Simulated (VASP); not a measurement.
Crystal: DyMgF.

```
CELL_PARAMETERS angstrom
3.57088 0.00000 0.00000
-1.78544 3.09248 0.00000
0.00000 0.00000 4.75881
ATOMIC_POSITIONS crystal
Dy 0.00000 0.00000 0.00000
Mg 0.33333 0.66667 0.50000
F 0.33333 0.66667 0.00000
```

The cell was generated, and may not be a known phase.

```yaml
Program: VASP 6.6.1
Task: relaxation of cell and atoms
Functional: PBE
Potentials_or_basis: VASP PAW PBE potentials, release 64 (Dy_3, Mg, F), 4f in core
Cutoff: 600 eV
k_mesh: 6 × 6 × 4
Occupations: gaussian, width 0.2 eV
Spin: no spin polarisation
```

At the start: pressure 27.0 GPa; volume 17.52 Å³/atom.

Problem. How do energy, volume and symmetry change on relaxing?

Solution. Over 6 steps the energy falls by 465.9 meV/atom and the volume is 25.02 Å³/atom (+42.8 %); space group P-6m2 (No. 187, to 0.1 Å) before and after.

Step by step:
| step | energy change (eV) | largest force (eV/Å) | pressure (GPa) | volume (Å³) |
| --- | --- | --- | --- | --- |
| 1 | 0.0000 | 0.0000 | 26.99 | 52.55 |
| 2 | -1.1040 | 0.0000 | -3.90 | 78.31 |
| 3 | -1.2135 | 0.0000 | 0.74 | 70.25 |
| 4 | -1.2141 | 0.0000 | 0.37 | 70.77 |
| 5 | -1.2872 | 0.0000 | 0.13 | 71.94 |
| 6 | -1.3978 | 0.0000 | -0.31 | 75.05 |

Final structure:
```yaml
crystal:
  lattice:
    - [3.85121, 0.00000, 0.00000]
    - [-1.92560, 3.33525, 0.00000]
    - [0.00000, 0.00000, 5.84257]
  atoms:
    - { symbol: Dy, position: [0.00000, 0.00000, 0.00000] }
    - { symbol: Mg, position: [0.33333, 0.66667, 0.50000] }
    - { symbol: F, position: [0.33333, 0.66667, 0.00000] }
```

Caveat: the volume moved by over 15 % at a fixed basis, so the end points are rough; the run has no spin polarisation.

Run time: the PBE cell relaxation behind this (3 atoms in its input) took 98 s on one MPI rank of Intel Xeon Platinum 8488C (Sapphire Rapids). Command: `mpirun -np 1 vasp_std > vasp.out`. The host was shared with other jobs.
